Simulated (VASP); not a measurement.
A run of VASP 6.6.1 is set up as follows.

The input INCAR:

```
ALGO     = Normal         # electronic algorithm
EDIFF    = 1E-8           # SCF threshold, eV
ENCUT    = 600            # plane-wave cutoff, eV
GGA      = PS             # functional
IBRION   = 6              # ionic algorithm
ISIF     = 3              # what is computed and relaxed
ISMEAR   = -1             # smearing method
LASPH    = T              # aspherical terms in the spheres
LCHARG   = T              # write CHGCAR
LREAL    = F              # projectors in reciprocal space
LWAVE    = F              # write WAVECAR
NELM     = 60             # most SCF steps
NFREE    = 2            
NSW      = 1              # ionic steps
POTIM    = 0.015          # step
PREC     = Accurate       # precision mode
SIGMA    = 0.08           # smearing width, eV
```

File KPOINTS:

```
k-points
0
Gamma
  14 14 14
```

Contents of POSCAR:

```
InAs
1.0
    0.0000000000      2.9129825680      2.9129825680
    2.9129825680      0.0000000000      2.9129825680
    2.9129825680      2.9129825680      0.0000000000
In As
1 1
Direct
    0.0000000000      0.0000000000      0.0000000000
    0.7500000000      0.7500000000      0.7500000000
```

Potentials or basis: VASP PAW PBE potentials, release 64 (In_d, As).

Run with:

```console
$ cat potpaw_PBE.64/In_d/POTCAR potpaw_PBE.64/As/POTCAR > POTCAR
$ mpirun -np 1 vasp_std > vasp.out
```

(1) Estimate the elastic constants C11, C12, C44.

(2) Predict the Voigt bulk modulus.

(3) What does it give for the highest phonon frequency at Γ, LO-TO splitting left out?

Answers

(1) 119, 91, 35 GPa.

(2) 100 GPa.

(3) 249 cm⁻¹.

Pressure term: the cell is under a pressure of 10.2 GPa, the mean of the first three numbers on the first "in kB" line of OUTCAR. By the convention of its IBRION = 6 tables, VASP leaves the pressure out of the nine constants of the upper-left block (C11, C12, …, C33). The slopes of stress against strain, which give the moduli and decide stability, include it. So 10.2 GPa was added to those nine, and the others, such as C44, are unchanged. That makes C11 119 GPa in place of 109, and the Voigt bulk modulus 100 GPa in place of 90.

Caveat: the cell is under stress, which shifts elastic constants; the PAW data sets were made with another functional, which shifts forces and pressure a little.

The PBEsol elastic-constant run behind this (2 atoms in its input) took 47 min on one MPI rank of Intel Xeon Platinum 8488C (Sapphire Rapids). The host was shared, so the time is rough.
